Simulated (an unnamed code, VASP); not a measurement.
# Fe4Si: VASP beside the unnamed code

```
CELL_PARAMETERS angstrom
0.00000 2.02761 9.46634
1.52190 0.00000 9.46634
1.52190 2.02761 0.00000
ATOMIC_POSITIONS crystal
Fe 0.59407 0.59407 0.40593
Fe 0.19797 0.19797 0.80203
Fe 0.80203 0.80203 0.19797
Fe 0.40593 0.40593 0.59407
Si 0.00000 0.00000 0.00000
```

Alike in both runs: task single point; functional PBEsol; k mesh 9 × 9 × 9; occupations fermi-dirac, width 0.05 eV; collinear spin; fixed moment 24 μB.

```csv
,VASP,unnamed code
version,VASP 6.6.1,unnamed code
potentials or method,"VASP PAW PBE potentials, release 64 (Fe, Si)",unnamed-code PAW
plane-wave cutoff (eV),520,420
valence electrons in the cell,36,68
```

VASP gave:

| Item | Value |
| --- | --- |
| rms of the force components (eV/Å) | 0.520 |
| net moment per atom (μB) | 4.80 |
| size of the moment on the site where the two differ most (μB) | 5.03 |

Task: Estimate the unnamed code's values.

Result: rms of the force components (eV/Å): 0.514; net moment per atom (μB): 4.80; size of the moment on the site where the two differ most (μB): 4.50.

VASP's potentials were made for PBE, not for PBEsol. Site moments also hang on the region over which each program counts them. Atom by atom the forces differ by 0.016 eV/Å (rms over components). VASP's potentials hold 36 valence electrons a cell and the unnamed code's 68, so a difference there can come from the potentials and not from the codes.

Run times:

|  | VASP | unnamed code |
| --- | --- | --- |
| wall time | not given | 15 s |
| run on | 1 core | 2 threads |
| processor | Intel Xeon 8259CL | Intel Xeon 6975P-C (Granite Rapids) |
| launch command | `mpirun -np 1 vasp_std > vasp.out` | `dft run input.yaml --threads 2 --pin off --max-ram 5632MiB --backend cpu --events-out ev --progress --plain --runs-dir out` |

Each run was timed once on a shared host, so it is rough. A run may also have computed things that aren't shown. The unnamed code was a development build.
